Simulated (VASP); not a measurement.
A run of VASP 6.6.1:

The input INCAR:

```
SYSTEM = Au
PREC = Accurate ; ENCUT = 500
EDIFF = 1E-7 ; ISMEAR = 0
SIGMA = 0.05 ; LREAL = .FALSE.
LASPH = .TRUE. ; NELM = 120
ALGO = Normal ; ISIF = 3
LWAVE = .FALSE. ; LCHARG = .FALSE.
GGA = CA ; IBRION = 2
NSW = 80 ; EDIFFG = -0.01
GGA_COMPAT = .FALSE. ; NELMIN = 4
```

The input KPOINTS:

```
regular mesh
0
G
  20 20 20
  0 0 0
```

The input POSCAR:

```
Au
1.0
    0.0000000000      2.0350000000      2.0350000000
    2.0350000000      0.0000000000      2.0350000000
    2.0350000000      2.0350000000      0.0000000000
Au
1
Direct
    0.0000000000      0.0000000000      0.0000000000
```

Potentials or basis: VASP PAW LDA potentials, release 64 (Au).

The run is started by

```bash
$ cat potpaw_LDA.64/Au/POTCAR > POTCAR
$ mpirun -np 1 vasp_std > vasp.out
```

Hardware: 1 thread of Intel Xeon 8481C (shared host).

Task: How long does it take, and how much memory?

Result: Run time: 62 s on 1 thread of Intel Xeon 8481C, with other jobs on the host, peak memory 0.17 GiB. Counts: scf iterations 26, k points 256, ion steps 3.
